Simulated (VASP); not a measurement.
# Ru2Cl (P1) in VASP: single point with PBE

Aim: the single point of Ru2Cl with PBE.

Everything below comes from runs of VASP 6.6.1. Logs are shortened: lines on timing, memory, paths and dates and some standing lists are left out, and cuts for length are marked.

## (1) The cell of the first run

The typed cell holds 6 atoms: a = 5.679 Å, b = 5.570 Å, c = 5.426 Å, α = 59.85°, β = 59.33°, γ = 57.16°.

## (2) Single point, PBE

INCAR

```
SYSTEM = Ru2Cl
  PREC = Accurate
  ENCUT = 500
  EDIFF = 1E-6
  ISMEAR = -1
  SIGMA = 0.1
  LREAL = .False.
  LASPH = .True.
  NELM = 120
  ALGO = Normal
  ISIF = 2
  LWAVE = .False.
  LCHARG = .False.
  GGA = PE
  NBANDS = 44
  GGA_COMPAT = .False.
```

KPOINTS

```
Automatic mesh
0
Gamma
  4 4 4
  0 0.5 0
```

POSCAR

```
Ru2Cl
1.0
    0.0397030000      3.9233120000      4.1055990000
    3.8098380000      0.0831640000      4.0621370000
    3.8007910000      3.8708040000      0.0922110000
Cl Ru
2 4
Direct
    0.0293060000      0.9954320000      0.9823440000
    0.2232740000      0.2802440000      0.2222810000
    0.6076270000      0.6452750000      0.6420420000
    0.1100690000      0.6349960000      0.6062040000
    0.6245150000      0.6251310000      0.1290110000
    0.6060190000      0.0989430000      0.6462690000
```

Potentials or basis: VASP PAW PBE potentials, release 64 (Cl, Ru_pv).

Command:

```
cat potpaw_PBE.64/Cl/POTCAR potpaw_PBE.64/Ru_pv/POTCAR > POTCAR
mpirun -np 1 vasp_std > vasp.out
```

OUTCAR:

```text
SYSTEM = Ru2Cl
   PREC = Accurate
   ENCUT = 500
   EDIFF = 1E-6
   ISMEAR = -1
   LREAL = .False.
   LASPH = .True.
   NELM = 120
   ISIF = 2
   GGA = PE

 ion  position               nearest neighbor table
   1  0.029  0.995  0.982-   3 2.91
   2  0.223  0.280  0.222-
   3  0.608  0.645  0.642-   6 2.53   5 2.64   4 2.73   5 2.79   1 2.91   4 2.96   6 3.04
   4  0.110  0.635  0.606-   6 2.61   3 2.73   5 2.74   5 2.77   6 2.78   3 2.96
   5  0.625  0.625  0.129-   6 2.62   3 2.64   4 2.74   4 2.77   3 2.79   6 2.87
   6  0.606  0.099  0.646-   3 2.53   4 2.61   5 2.62   4 2.78   5 2.87   3 3.04

  Warning from LATTYP: Got some problem with cell dimensions!
  Tried to take original basis but could not verify dimensions!
  LATTYP: Found a triclinic cell.
 ALAT       =     5.5698059970
 B/A-ratio  =     1.3593193396
 C/A-ratio  =     0.9851239273
 COS(alpha) =     0.0035123125
 COS(beta)  =     0.5184951395
 COS(gamma) =     0.6887528527

  Lattice vectors:

 A1 = (  -3.8098380000,  -0.0831640000,  -4.0621370000)
 A2 = (  -7.5709260000,  -0.0306560000,  -0.0487490000)
 A3 = (  -0.0090470000,   3.7876400000,  -3.9699260000)

Analysis of symmetry for initial positions (statically):
=====================================================================
 Subroutine PRICEL returns:
 Original cell was already a primitive cell.

 Routine SETGRP: Setting up the symmetry group for a
 triclinic supercell.

 Subroutine GETGRP returns: Found  1 space group operations
 (whereof  1 operations were pure point group operations)
 out of a pool of  2 trial point group operations.

The static configuration has the point symmetry C_1 .

Analysis of symmetry for dynamics (positions and initial velocities):
=====================================================================
 Subroutine PRICEL returns:
 Original cell was already a primitive cell.

 Routine SETGRP: Setting up the symmetry group for a
 triclinic supercell.

 Subroutine GETGRP returns: Found  1 space group operations
 (whereof  1 operations were pure point group operations)
 out of a pool of  2 trial point group operations.

The dynamic configuration has the point symmetry C_1 .

 Subroutine INISYM returns: Found  1 space group operations
 (whereof  1 operations are pure point group operations),
 and found     1 'primitive' translations

----------------------------------------------------------------------------------------

                                     Primitive cell

  volume of cell :     117.8191

  direct lattice vectors                    reciprocal lattice vectors
     0.039703000  3.923312000  4.105599000    -0.133391456  0.128060890  0.122484737
     3.809838000  0.083164000  4.062137000     0.131813860 -0.132413645  0.125259831
     3.800791000  3.870804000  0.092211000     0.132368917  0.131391107 -0.126837460

  length of vectors
     5.678899235  5.569805997  5.425646386     0.221800322  0.224940642  0.225550204

  position of ions in fractional coordinates (direct lattice)
     0.029306000  0.995432000  0.982344000
     0.223274000  0.280244000  0.222281000
     0.607627000  0.645275000  0.642042000
     0.110069000  0.634996000  0.606204000
     0.624515000  0.625131000  0.129011000
     0.606019000  0.098943000  0.646269000

  ion indices of the primitive-cell ions
   primitive index   ion index
                 1           1
                 2           2
                 3           3
                 4           4
                 5           5
                 6           6

----------------------------------------------------------------------------------------

 KPOINTS: Automatic mesh

Automatic generation of k-mesh.
 Grid dimensions read from file:
 generate k-points for:    4    4    4

 Generating k-lattice:

  Cartesian coordinates                     Fractional coordinates (reciprocal lattice)
    -0.033347864  0.032015223  0.030621184     0.250000000 -0.000000000  0.000000000
     0.032953465 -0.033103411  0.031314958     0.000000000  0.250000000 -0.000000000
     0.033092229  0.032847777 -0.031709365     0.000000000  0.000000000  0.250000000

  Length of vectors
     0.055450081  0.056235161  0.056387551

  Shift w.r.t. Gamma in fractional coordinates (k-lattice)
     0.000000000  0.500000000  0.000000000

 Subroutine IBZKPT returns following result:
 ===========================================

 Found     32 irreducible k-points:

 Following reciprocal coordinates:
            Coordinates               Weight
  0.000000  0.125000  0.000000      2.000000
  0.250000  0.125000 -0.000000      2.000000
  0.500000  0.125000 -0.000000      2.000000
 -0.250000  0.125000  0.000000      2.000000
 -0.000000  0.375000  0.000000      2.000000
  0.250000  0.375000  0.000000      2.000000
[... 16 lines left out ...]
  0.500000 -0.125000  0.250000      2.000000
 -0.250000 -0.125000  0.250000      2.000000
 [... further k-points ...]
   k-points           NKPTS =     32   k-points in BZ     NKDIM =     32   number of bands    NBANDS=     44
   number of dos      NEDOS =    301   number of ions     NIONS =      6
   total plane-waves  NPLWV =  70560
   dimension x,y,z NGX =    42 NGY =   42 NGZ =   40
   dimension x,y,z NGXF=    84 NGYF=   84 NGZF=   80
   ions per type =               2   4
   NGX,Y,Z   is equivalent  to a cutoff of  12.30, 12.54, 12.26 a.u.
   NGXF,Y,Z  is equivalent  to a cutoff of  24.59, 25.07, 24.51 a.u.
 SYSTEM =  Ru2Cl
   PREC   = accura    normal or accurate (medium, high low for compatibility)
   ISTART =      0    job   : 0-new  1-cont  2-samecut
   ICHARG =      2    charge: 1-file 2-atom 10-const
   ISPIN  =      1    spin polarized calculation?
   LNONCOLLINEAR =      F non collinear calculations
   LSORBIT =      F    spin-orbit coupling
   LASPH  =      T    aspherical Exc in radial PAW
   ENCUT  =  500.0 eV  36.75 Ry    6.06 a.u.  10.35 10.16  9.89*2*pi/ulx,y,z
   NELM   =    120;   NELMIN=  2; NELMDL= -5     # of ELM steps
   EDIFF  = 0.1E-05   stopping-criterion for ELM
   LREAL  =      F    real-space projection
[... 7 lines left out ...]
   TEBEG  =    0.0;   TEEND  =   0.0 temperature during run
   PSTRESS=    0.0 pullay stress
   NELECT =      70.0000    total number of electrons
   NUPDOWN=      -1.0000    fix difference up-down
   EMIN   =  10.00;   EMAX   =-10.00  energy-range for DOS
   EFERMI =   0.00;   METHOD = LEGACY
   ISMEAR =    -1;   SIGMA  =   0.10  broadening in eV -4-tet -1-fermi 0-gaus
   EFERMI_NEDOS =   21; number of points for ismear=-14 and -15
   IALGO  =     38    algorithm
   IMIX   =      4    mixing-type and parameters
     AMIX     =   0.40;   BMIX     =  1.00
     AMIX_MAG =   1.60;   BMIX_MAG =  1.00
  volume/ion in A,a.u.               =      19.64       132.51
  Fermi-wavevector in a.u.,A,eV,Ry     =   1.376265  2.600765 25.770886  1.894107
  Thomas-Fermi vector in A             =   2.501526
   LORBIT       =      0    0 simple, 1 ext, 2 COOP (PROOUT), +10 PAW based schemes
   GGA     = PE    functional components
   LHFCALC =     F    Hartree Fock is set to
   AEXX    =    0.0000 exact exchange contribution
   IVDW    =     0    specifies the selected vdW correction
   LEPSILON=     F    determine dielectric tensor
   LRPA    =     F    only Hartree local field effects (RPA)
 non-spin polarized calculation
  energy-cutoff  :      500.00
  volume of cell :      117.82
 maximum number of plane-waves:      3013
 NGX is ok and might be reduce to    42

 number of electron      70.0000002 magnetization

 Free energy of the ion-electron system (eV)
  ---------------------------------------------------
  ext. energy  EPLUGINS =         0.00000000
  ---------------------------------------------------
  free energy    TOTEN  =       -32.21112161 eV

  energy without entropy =      -31.72003868  energy(sigma->0) =      -31.96558014

 E-fermi :   6.4591     XC(G=0): -11.1298

 val. band max:        6.4580987783   @ k =   0.5000   0.1250  -0.0000
 cond. band min:       6.4614517523   @ k =   0.5000   0.3750   0.0000
 fundamental gap:      0.0033529739
 Fermi energy:         6.4591290305

 k-point     1 :       0.0000    0.1250    0.0000
  band No.  band energies     occupation
      1     -36.7248      2.00000
      2     -36.2653      2.00000
      3     -36.2256      2.00000
      4     -36.1401      2.00000
      5     -35.9796      2.00000
      6     -35.9155      2.00000
[... 36 lines left out ...]
     43      10.9023      0.00000
     44      11.0786      0.00000

 k-point     2 :       0.2500    0.1250   -0.0000
  band No.  band energies     occupation
      1     -36.6999      2.00000
      2     -36.2874      2.00000
      3     -36.1963      2.00000
      4     -36.1296      2.00000
      5     -35.9705      2.00000
      6     -35.9040      2.00000
[... 36 lines left out ...]
     43      10.8694      0.00000
     44      11.1962      0.00000

 k-point     3 :       0.5000    0.1250   -0.0000
  band No.  band energies     occupation
      1     -36.6359      2.00000
      2     -36.2725      2.00000
      3     -36.1605      2.00000
      4     -36.1372      2.00000
      5     -35.9621      2.00000
      6     -35.9160      2.00000
[... 36 lines left out ...]
     43      10.3078      0.00000
     44      11.7983      0.00000

 k-point     4 :      -0.2500    0.1250    0.0000
  band No.  band energies     occupation
      1     -36.6659      2.00000
      2     -36.2443      2.00000
      3     -36.2009      2.00000
      4     -36.1440      2.00000
      5     -35.9563      2.00000
      6     -35.9180      2.00000
[... 882 lines left out ...]
     43      10.3201      0.00000
     44      11.8884      0.00000

 k-point    23 :       0.5000   -0.1250    0.2500
  band No.  band energies     occupation
      1     -36.5780      2.00000
      2     -36.3226      2.00000
      3     -36.1409      2.00000
      4     -36.1151      2.00000
      5     -35.9661      2.00000
      6     -35.8990      2.00000
[... 36 lines left out ...]
     43      10.1861      0.00000
     44      10.9493      0.00000

 k-point    24 :      -0.2500   -0.1250    0.2500
  band No.  band energies     occupation
      1     -36.6218      2.00000
      2     -36.3072      2.00000
      3     -36.1703      2.00000
      4     -36.0998      2.00000
      5     -35.9477      2.00000
      6     -35.9213      2.00000
[... 36 lines left out ...]
     43      10.0316      0.00000
     44      11.3809      0.00000

 [... further k-points ...]

------------------------ aborting loop because EDIFF is reached ----------------------------------------

  FORCE on cell =-STRESS in cart. coord.  units (eV):
  Direction    XX          YY          ZZ          XY          YZ          ZX
  --------------------------------------------------------------------------------------
  -------------------------------------------------------------------------------------
  Total      -11.3184314    -10.3298025     -7.7573155      0.5252600     -0.3572554      1.8781095
  in kB     -153.9150027   -140.4710180   -105.4887549      7.1428088     -4.8581796     25.5396896
  external PRESSURE =    -133.2915919 kB  Pullay stress =       0.0000000 kB

 VOLUME and BASIS-vectors are now :
 -----------------------------------------------------------------------------
  energy-cutoff  :      500.00
  volume of cell :      117.82
      direct lattice vectors                 reciprocal lattice vectors
     0.039703000  3.923312000  4.105599000    -0.133391456  0.128060890  0.122484737
     3.809838000  0.083164000  4.062137000     0.131813860 -0.132413645  0.125259831
     3.800791000  3.870804000  0.092211000     0.132368917  0.131391107 -0.126837460

 POSITION                                       TOTAL-FORCE (eV/Angst)
 -----------------------------------------------------------------------------------
      7.52728      4.00022      4.25448        -0.154578      0.072229      0.251201
      1.92139      1.75969      2.07556        -0.176126     -0.329076      0.054791
      4.92279      4.92279      5.17507         0.203334     -0.435006     -0.196579
      4.72766      2.83114      3.08724        -0.774145      0.081191      0.677674
      2.89679      3.00153      5.11527         0.711235      0.944798     -0.518490
      2.85735      4.88741      2.94958         0.190279     -0.334136     -0.268597
 -----------------------------------------------------------------------------------
    total drift:                                0.000098     -0.000351      0.000493

  FREE ENERGIE OF THE ION-ELECTRON SYSTEM (eV)
  ---------------------------------------------------
  free  energy   TOTEN  =       -32.2111216064 eV

  energy  without entropy=      -31.7200386833  energy(sigma->0) =      -31.96558014
```

It took 2.8 min on 1 thread of Intel Xeon 8481C, shared host; peak memory 0.31 GiB.

Results:

```
Free energy            : -32.2111 eV
Pressure               : -13.3 GPa
Largest force          : 1.291 eV/Å
Band gap on the k mesh : zero (bands 35 and 36 overlap by 0.21 eV)
```

Forces on the atoms (eV/Å):
```
Cl  -0.155  0.072  0.251
Cl  -0.176 -0.329  0.055
Ru   0.203 -0.435 -0.197
Ru  -0.774  0.081  0.678
Ru   0.711  0.945 -0.518
Ru   0.190 -0.334 -0.269
```

Stress tensor (GPa, compression positive):
```
-15.39   0.71   2.55
  0.71 -14.05  -0.49
  2.55  -0.49 -10.55
```

Caveat: the cell stands under tension; forces of over 1 eV/Å act on the atoms, so gaps and moduli don't describe the material at rest.
